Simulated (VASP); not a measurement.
The system is InSe.

```
CELL_PARAMETERS angstrom
2.02632 1.16990 8.55107
-2.02632 1.16990 8.55107
0.00000 -2.33979 8.55107
ATOMIC_POSITIONS crystal
In 0.88860 0.88860 0.88860
In 0.00000 0.00000 0.00000
Se 0.17190 0.17190 0.17190
Se 0.38350 0.38350 0.38350
```

Program: VASP 6.6.1. Alike in all runs: task single point; potentials or basis VASP PAW PBE potentials, release 64 (In_d, Se); no spin polarisation; cell as given; k mesh 8 × 8 × 8; cutoff (eV) 520; smearing fermi-dirac 0.05 eV.

**Question.** Order these runs on this cell by their band gap on the k mesh, lowest first.
A. level RPBE+D3(BJ)
B. level SVWN5
C. level BLYP+D4

**Answer.** B (0.12 eV), C (0.28 eV), A (0.46 eV).

Caveats: spin-orbit coupling is left out, which moves the levels of the heavy elements; the cell stands under tension (at least some runs).

A k mesh can miss the band edges.

Cost: 3 timed runs behind this (inputs of 4 atoms) took 8.9 to 13 min of wall time each, on one MPI rank of AMD EPYC 9R45 (Zen 5) or Intel Xeon 6975P-C (Granite Rapids). The hosts were shared with other jobs, which can slow a run.
